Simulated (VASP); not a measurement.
Wanted: the native input for a VASP 6.6.1 run.

```
Task                   : single point
Functional             : r2SCAN
Potentials or basis    : VASP PAW PBE potentials, release 64 (Zn, Se)
Cutoff                 : 550 eV
k mesh                 : 6 × 6 × 6
Occupations            : fermi-dirac, width 0.02 eV
Spin                   : no spin polarisation
Dipole correction      : no
Further INCAR settings : ALGO = Normal; EDIFF = 1e-06; NBANDS = 16
```

Crystal: ZnSe.

```xyz
2
Lattice="0.0000 2.6588 2.6588 2.6588 0.0000 2.6588 2.6588 2.6588 0.0000" Properties=species:S:1:pos:R:3 pbc="T T T"
Zn    0.0000    0.0000    0.0000
Se    2.6588    2.6588    2.6588
```

These files were run (other wordings do the same):

POSCAR

```
ZnSe
1.0
    0.0000000000      2.6587577905      2.6587577905
    2.6587577905      0.0000000000      2.6587577905
    2.6587577905      2.6587577905      0.0000000000
Zn Se
1 1
Direct
    0.0000000000      0.0000000000      0.0000000000
    0.5000000000      0.5000000000      0.5000000000
```

INCAR.step1

```
SYSTEM = ZnSe
  PREC = Accurate
  ENCUT = 550
  ISMEAR = -1
  SIGMA = 0.02
  LREAL = .FALSE.
  LASPH = .TRUE.
  NELM = 120
  NBANDS = 16
  GGA = PE
  ALGO = Normal
  EDIFF = 1E-5
  LWAVE = .TRUE.
  LCHARG = .FALSE.
  GGA_COMPAT = .FALSE.
```

INCAR.step2

```
SYSTEM = ZnSe
  PREC = Accurate
  ENCUT = 550
  EDIFF = 1E-6
  ISMEAR = -1
  SIGMA = 0.02
  LREAL = .FALSE.
  LASPH = .TRUE.
  NELM = 120
  ALGO = Normal
  ISIF = 2
  LWAVE = .FALSE.
  LCHARG = .FALSE.
  METAGGA = R2SCAN
  LMIXTAU = .TRUE.
  NBANDS = 16
  ISTART = 1
  GGA_COMPAT = .FALSE.
```

KPOINTS

```
regular mesh
0
G
  6 6 6
  0 0 0
```

Potentials or basis: VASP PAW PBE potentials, release 64 (Zn, Se).

Run with:

```console
$ cat potpaw_PBE.64/Zn/POTCAR potpaw_PBE.64/Se/POTCAR > POTCAR
$ cp INCAR.step1 INCAR
$ mpirun -np 1 vasp_std > vasp.out
$ cp INCAR.step2 INCAR
$ mpirun -np 1 vasp_std > vasp.out
```

It gave:

The pressure is 0.2 GPa and the band gap on the k mesh is zero (bands 9 and 10 overlap by 0.66 eV).

Caveat: the structure was generated, so it needn't be the stable form of ZnSe; semilocal functionals underestimate gaps, and a narrow one can read as zero; the PAW data sets were made with another functional, which shifts forces and pressure a little.

Wall time 49 s on 1 thread of AMD EPYC 7R43 64-Core Processor (Zen 3), on a shared host, peak memory 0.14 GiB.
